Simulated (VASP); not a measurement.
Input of a VASP 6.6.1 run:

Contents of INCAR:

```
PREC     = Accurate       # precision mode
ENCUT    = 500            # plane-wave cutoff, eV
EDIFF    = 1E-6           # SCF threshold, eV
ISMEAR   = -1             # smearing method
SIGMA    = 0.05           # smearing width, eV
LREAL    = False          # projectors in reciprocal space
LASPH    = True           # aspherical terms in the spheres
NELM     = 120            # most SCF steps
ALGO     = Normal         # electronic algorithm
ISIF     = 2              # what is computed and relaxed
LWAVE    = False          # write WAVECAR
LCHARG   = True           # write CHGCAR
LELF     = True           # ELF
LVHAR    = True         
NBANDS   = 12             # bands
GGA_COMPAT= False
```

KPOINTS

```
regular mesh
0
Gamma
  14 14 14
```

Contents of POSCAR:

```
Y
1.0
   -1.8152472954      1.8152472954      1.8152472954
    1.8152472954     -1.8152472954      1.8152472954
    1.8152472954      1.8152472954     -1.8152472954
Y
1
Direct
    0.0000000000      0.0000000000      0.0000000000
```

Potentials or basis: VASP PAW LDA potentials, release 64 (Y_sv).

The run is started by

```console
$ cat potpaw_LDA.64/Y_sv/POTCAR > POTCAR
$ mpirun -np 1 vasp_std > vasp.out
```

(1) Predict the band gap on the k mesh.

(2) Predict the pressure.

## Answers

(1) zero (an odd number of electrons rules out a gap without spin polarisation).

(2) 13.4 GPa.

Caveat: the cell stands under pressure.

Time and hardware: the LDA single point behind this needed 36 s (wall time) on one MPI rank of Intel Xeon 8259CL. The host was shared, so the time is rough.
